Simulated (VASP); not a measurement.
# Mn (Im-3m) in VASP: notebook

The runs below take Mn through single point, with PBE.

All numbers are computed with VASP 6.6.1; they aren't measurements. Logs are shortened: lines on timing, memory, paths and dates and some standing lists are left out, and cuts for length are marked.

**1. The cell of the first run**

The structure is cubic, space group Im-3m (No. 229). The conventional cell has a = 2.746 Å, b = 2.746 Å, c = 2.746 Å, α = 90.00°, β = 90.00°, γ = 90.00°. Mn (site symmetry m-3m) has 14 Mn at 2.38 to 2.75 Å within 3.1 Å.

**2. Single point, PBE**

File INCAR:

```
PREC = Accurate
ENCUT = 520
EDIFF = 1E-7
ISMEAR = -1
SIGMA = 0.06122561905347299
LREAL = F
LASPH = T
NELM = 80
ALGO = Normal
ISIF = 2
LWAVE = F
LCHARG = F
GGA = PE
NBANDS = 12
```

File KPOINTS:

```
regular mesh
0
Gamma
  28 28 28
```

File POSCAR:

```
Mn
1.0
   -1.3730911922      1.3730911922      1.3730911922
    1.3730911922     -1.3730911922      1.3730911922
    1.3730911922      1.3730911922     -1.3730911922
Mn
1
Direct
    0.0000000000      0.0000000000      0.0000000000
```

Potentials or basis: VASP PAW PBE potentials, release 64 (Mn_pv).

Run with:

```sh
cat potpaw_PBE.64/Mn_pv/POTCAR > POTCAR
mpirun -np 1 vasp_std > vasp.out
```

OUTCAR:

```text
PREC = Accurate
   ENCUT = 520
   EDIFF = 1E-7
   ISMEAR = -1
   LREAL = F
   LASPH = T
   NELM = 80
   ISIF = 2
   GGA = PE

 ion  position               nearest neighbor table
   1  0.000  0.000  0.000-

  LATTYP: Found a body centered cubic cell.
 ALAT       =     2.7461823844

  Lattice vectors:

 A1 = (  -1.3730911922,   1.3730911922,   1.3730911922)
 A2 = (   1.3730911922,  -1.3730911922,   1.3730911922)
 A3 = (   1.3730911922,   1.3730911922,  -1.3730911922)

Analysis of symmetry for initial positions (statically):
=====================================================================
 Subroutine PRICEL returns:
 Original cell was already a primitive cell.

 Routine SETGRP: Setting up the symmetry group for a
 body centered cubic supercell.

 Subroutine GETGRP returns: Found 48 space group operations
 (whereof 48 operations were pure point group operations)
 out of a pool of 48 trial point group operations.

The static configuration has the point symmetry O_h .

Analysis of symmetry for dynamics (positions and initial velocities):
=====================================================================
 Subroutine PRICEL returns:
 Original cell was already a primitive cell.

 Routine SETGRP: Setting up the symmetry group for a
 body centered cubic supercell.

 Subroutine GETGRP returns: Found 48 space group operations
 (whereof 48 operations were pure point group operations)
 out of a pool of 48 trial point group operations.

The dynamic configuration has the point symmetry O_h .

 Subroutine INISYM returns: Found 48 space group operations
 (whereof 48 operations are pure point group operations),
 and found     1 'primitive' translations

----------------------------------------------------------------------------------------

                                     Primitive cell

  volume of cell :      10.3552

  direct lattice vectors                    reciprocal lattice vectors
    -1.373091192  1.373091192  1.373091192     0.000000000  0.364141874  0.364141874
     1.373091192 -1.373091192  1.373091192     0.364141874  0.000000000  0.364141874
     1.373091192  1.373091192 -1.373091192     0.364141874  0.364141874  0.000000000

  length of vectors
     2.378263708  2.378263708  2.378263708     0.514974377  0.514974377  0.514974377

  position of ions in fractional coordinates (direct lattice)
     0.000000000  0.000000000  0.000000000

  ion indices of the primitive-cell ions
   primitive index   ion index
                 1           1

----------------------------------------------------------------------------------------

 KPOINTS: regular mesh

Automatic generation of k-mesh.
 Grid dimensions read from file:
 generate k-points for:   28   28   28

 Generating k-lattice:

  Cartesian coordinates                     Fractional coordinates (reciprocal lattice)
     0.000000000  0.013005067  0.013005067     0.035714286  0.000000000  0.000000000
     0.013005067  0.000000000  0.013005067     0.000000000  0.035714286  0.000000000
     0.013005067  0.013005067  0.000000000     0.000000000  0.000000000  0.035714286

  Length of vectors
     0.018391942  0.018391942  0.018391942

  Shift w.r.t. Gamma in fractional coordinates (k-lattice)
     0.000000000  0.000000000  0.000000000

 Subroutine IBZKPT returns following result:
 ===========================================

 Found    624 irreducible k-points:

 Following reciprocal coordinates:
            Coordinates               Weight
  0.000000  0.000000  0.000000      1.000000
  0.035714  0.000000  0.000000     12.000000
  0.071429  0.000000  0.000000     12.000000
  0.107143  0.000000  0.000000     12.000000
  0.142857  0.000000  0.000000     12.000000
  0.178571  0.000000  0.000000     12.000000
[... 16 lines left out ...]
  0.285714  0.035714 -0.000000     48.000000
  0.321429  0.035714  0.000000     48.000000
 [... further k-points ...]
   k-points           NKPTS =    624   k-points in BZ     NKDIM =    624   number of bands    NBANDS=     12
   number of dos      NEDOS =    301   number of ions     NIONS =      1
   total plane-waves  NPLWV =   5832
   dimension x,y,z NGX =    18 NGY =   18 NGZ =   18
   dimension x,y,z NGXF=    36 NGYF=   36 NGZF=   36
   ions per type =               1
   NGX,Y,Z   is equivalent  to a cutoff of  12.58, 12.58, 12.58 a.u.
   NGXF,Y,Z  is equivalent  to a cutoff of  25.16, 25.16, 25.16 a.u.
 SYSTEM =  unknown system
   PREC   = accura    normal or accurate (medium, high low for compatibility)
   ISTART =      0    job   : 0-new  1-cont  2-samecut
   ICHARG =      2    charge: 1-file 2-atom 10-const
   ISPIN  =      1    spin polarized calculation?
   LNONCOLLINEAR =      F non collinear calculations
   LSORBIT =      F    spin-orbit coupling
   LASPH  =      T    aspherical Exc in radial PAW
   ENCUT  =  520.0 eV  38.22 Ry    6.18 a.u.   4.42  4.42  4.42*2*pi/ulx,y,z
   NELM   =     80;   NELMIN=  2; NELMDL= -5     # of ELM steps
   EDIFF  = 0.1E-06   stopping-criterion for ELM
   LREAL  =      F    real-space projection
   EDIFFG = 0.1E-05   stopping-criterion for IOM
   NSW    =      0    number of steps for IOM
   IBRION =     -1    ionic relax: 0-MD 1-quasi-New 2-CG
   NFREE  =      0    steps in history (QN), initial steepest desc. (CG)
   ISIF   =      2    stress and relaxation
   ISYM   =      2    0-nonsym 1-usesym 2-fastsym
   POTIM  = 0.5000    time-step for ionic-motion
   TEBEG  =    0.0;   TEEND  =   0.0 temperature during run
   PSTRESS=    0.0 pullay stress
   NELECT =      13.0000    total number of electrons
   NUPDOWN=      -1.0000    fix difference up-down
   EMIN   =  10.00;   EMAX   =-10.00  energy-range for DOS
   EFERMI =   0.00;   METHOD = LEGACY
   ISMEAR =    -1;   SIGMA  =   0.06  broadening in eV -4-tet -1-fermi 0-gaus
   EFERMI_NEDOS =   21; number of points for ismear=-14 and -15
   IALGO  =     38    algorithm
   IMIX   =      4    mixing-type and parameters
     AMIX     =   0.40;   BMIX     =  1.00
     AMIX_MAG =   1.60;   BMIX_MAG =  1.00
  volume/ion in A,a.u.               =      10.36        69.88
  Fermi-wavevector in a.u.,A,eV,Ry     =   1.766051  3.337352 42.435701  3.118936
  Thomas-Fermi vector in A             =   2.833711
   LORBIT       =      0    0 simple, 1 ext, 2 COOP (PROOUT), +10 PAW based schemes
   GGA     = PE    functional components
   LHFCALC =     F    Hartree Fock is set to
   AEXX    =    0.0000 exact exchange contribution
   IVDW    =     0    specifies the selected vdW correction
   LEPSILON=     F    determine dielectric tensor
   LRPA    =     F    only Hartree local field effects (RPA)
 non-spin polarized calculation
  energy-cutoff  :      520.00
  volume of cell :       10.36
 maximum number of plane-waves:       321
 NGX is ok and might be reduce to    18
   NGX =  9   NGY =  9   NGZ =  9

 number of electron      12.9999978 magnetization

 Free energy of the ion-electron system (eV)
  ---------------------------------------------------
  ext. energy  EPLUGINS =         0.00000000
  ---------------------------------------------------
  free energy    TOTEN  =        -8.83503166 eV

  energy without entropy =       -8.80894172  energy(sigma->0) =       -8.82198669

 E-fermi :  11.4022     XC(G=0): -14.2506

 val. band max:       11.4017898924   @ k =   0.2143   0.0000   0.0000
 cond. band min:      11.4023739945   @ k =  -0.2857   0.5000   0.0714
 fundamental gap:      0.0005841021
 Fermi energy:        11.4021500829

 k-point     1 :       0.0000    0.0000    0.0000
  band No.  band energies     occupation
      1     -36.6041      2.00000
      2     -36.6041      2.00000
      3     -36.6041      2.00000
      4       2.5625      2.00000
      5       9.7134      2.00000
      6       9.7134      2.00000
      7       9.7134      2.00000
      8      11.7479      0.00703
      9      11.7479      0.00703
     10      35.4266      0.00000
     11      35.4266      0.00000
     12      35.4266      0.00000

 k-point     2 :       0.0357    0.0000    0.0000
  band No.  band energies     occupation
      1     -36.6152      2.00000
      2     -36.6075      2.00000
      3     -36.6041      2.00000
      4       2.6219      2.00000
      5       9.6919      2.00000
      6       9.7107      2.00000
      7       9.7517      2.00000
      8      11.7235      0.01045
      9      11.7494      0.00686
     10      35.2480      0.00000
     11      35.4043      0.00000
     12      35.4589      0.00000

 k-point     3 :       0.0714    0.0000    0.0000
  band No.  band energies     occupation
      1     -36.6483      2.00000
      2     -36.6178      2.00000
      3     -36.6043      2.00000
      4       2.7981      2.00000
      5       9.6288      2.00000
      6       9.7002      2.00000
      7       9.8654      2.00000
      8      11.6569      0.03070
      9      11.7543      0.00634
     10      34.7347      0.00000
     11      35.3152      0.00000
     12      35.5514      0.00000

 k-point     4 :       0.1071    0.0000    0.0000
  band No.  band energies     occupation
      1     -36.7013      2.00000
      2     -36.6343      2.00000
      3     -36.6046      2.00000
      4       3.0851      2.00000
      5       9.5285      2.00000
      6       9.6747      2.00000
      7      10.0513      2.00000
      8      11.5666      0.12762
      9      11.7632      0.00548
     10      33.9358      0.00000
     11      35.1047      0.00000
     12      35.6955      0.00000

 k-point     5 :       0.1429    0.0000    0.0000
  band No.  band energies     occupation
      1     -36.7712      2.00000
      2     -36.6561      2.00000
      3     -36.6049      2.00000
      4       3.4722      2.00000
      5       9.3974      2.00000
      6       9.6267      2.00000
      7      10.3041      2.00000
      8      11.4788      0.44470
      9      11.7771      0.00437
     10      32.8984      0.00000
     11      34.7199      0.00000
     12      35.8775      0.00000
[... 228 lines left out ...]
      1     -36.9980      2.00000
      2     -36.7260      2.00000
      3     -36.6103      2.00000
      4       4.7758      2.00000
      5       8.9918      2.00000
      6       9.4152      2.00000
      7      11.2152      1.90990
      8      11.3868      1.12478
      9      11.8610      0.00111
     10      29.5864      0.00000
     11      32.9269      0.00000
     12      36.4290      0.00000

 k-point    22 :       0.2500    0.0357    0.0000
  band No.  band energies     occupation
      1     -37.0925      2.00000
      2     -36.7573      2.00000
      3     -36.6109      2.00000
      4       5.2978      2.00000
      5       8.8213      2.00000
      6       9.4160      2.00000
      7      11.4243      0.82096
      8      11.6323      0.04552
      9      11.8994      0.00059
     10      28.1068      0.00000
     11      32.2107      0.00000
     12      36.4922      0.00000

 k-point    23 :       0.2857    0.0357   -0.0000
  band No.  band energies     occupation
      1     -37.1839      2.00000
      2     -36.7877      2.00000
      3     -36.6115      2.00000
      4       5.7368      2.00000
      5       8.6594      2.00000
      6       9.5544      2.00000
      7      11.4964      0.35312
      8      11.9384      0.00031
      9      12.0578      0.00004
     10      26.6147      0.00000
     11      31.5274      0.00000
     12      36.1751      0.00000

 k-point    24 :       0.3214    0.0357    0.0000
  band No.  band energies     occupation
      1     -37.2677      2.00000
      2     -36.8157      2.00000
      3     -36.6120      2.00000
      4       6.0346      2.00000
      5       8.5133      2.00000
      6       9.8796      2.00000
      7      11.5813      0.10180
      8      11.9859      0.00014
      9      12.4720      0.00000
     10      25.1611      0.00000
     11      30.9126      0.00000
     12      35.4430      0.00000

 [... further k-points ...]

------------------------ aborting loop because EDIFF is reached ----------------------------------------

  FORCE on cell =-STRESS in cart. coord.  units (eV):
  Direction    XX          YY          ZZ          XY          YZ          ZX
  --------------------------------------------------------------------------------------
  -------------------------------------------------------------------------------------
  Total        0.7869526      0.7869526      0.7869526     -0.0000000      0.0000000      0.0000000
  in kB      121.7589934    121.7589934    121.7589934     -0.0000000      0.0000000      0.0000000
  external PRESSURE =     121.7589934 kB  Pullay stress =       0.0000000 kB

 VOLUME and BASIS-vectors are now :
 -----------------------------------------------------------------------------
  energy-cutoff  :      520.00
  volume of cell :       10.36
      direct lattice vectors                 reciprocal lattice vectors
    -1.373091192  1.373091192  1.373091192     0.000000000  0.364141874  0.364141874
     1.373091192 -1.373091192  1.373091192     0.364141874  0.000000000  0.364141874
     1.373091192  1.373091192 -1.373091192     0.364141874  0.364141874  0.000000000

 POSITION                                       TOTAL-FORCE (eV/Angst)
 -----------------------------------------------------------------------------------
      0.00000      0.00000      0.00000        -0.000000      0.000000     -0.000000
 -----------------------------------------------------------------------------------
    total drift:                                0.000000      0.000000      0.000000

  FREE ENERGIE OF THE ION-ELECTRON SYSTEM (eV)
  ---------------------------------------------------
  free  energy   TOTEN  =        -8.8350316639 eV

  energy  without entropy=       -8.8089417243  energy(sigma->0) =       -8.82198669
```

Wall time 25 s (1 thread of Intel Xeon 6975P-C (Granite Rapids), shared host); peak memory 0.19 GiB.

What came out:

| Item | Value |
| --- | --- |
| Free energy | -8.8350 eV |
| Pressure | 12.2 GPa |

Caveat: the run has no spin polarisation. Spin polarisation is off, so any magnetic state and its effect on volume and gap are missing.

**3. Single point, PBE**

File INCAR:

```
SYSTEM = Mn
PREC = Accurate
ENCUT = 520
EDIFF = 1E-7
ISMEAR = -1
SIGMA = 0.06122561905347299
LREAL = .FALSE.
LASPH = .TRUE.
NELM = 100
ALGO = Normal
ISIF = 2
LWAVE = .FALSE.
LCHARG = .FALSE.
GGA = PE
NBANDS = 12
```

File KPOINTS:

```
Automatic mesh
0
G
  28 28 28
  0 0 0
```

POSCAR is that of step 2.

Potentials or basis: VASP PAW PBE potentials, release 64 (Mn_pv).

Run with:

```sh
cat potpaw_PBE.64/Mn_pv/POTCAR > POTCAR
mpirun -np 1 vasp_std > vasp.out
```

Run time: 30 s. Hardware: 1 thread of Intel Xeon 6975P-C (Granite Rapids), shared host; peak memory 0.19 GiB.

Results (log left out):

- Free energy: -8.8350 eV
- Pressure: 12.2 GPa

Levels at points of the mesh, in eV from the Fermi level:
```tsv
k point	band 4	band 5	band 6	band 7	band 8	band 9
(0.00, 0.00, 0.00)	-8.84	-1.69	-1.69	-1.69	0.35	0.35
(0.50, 0.00, 0.00)	-5.20	-3.22	0.35	0.67	0.70	2.03
(0.50, 0.50, 0.50)	-5.08	-5.08	1.64	1.64	1.64	10.92
```

Caveat: the run has no spin polarisation.
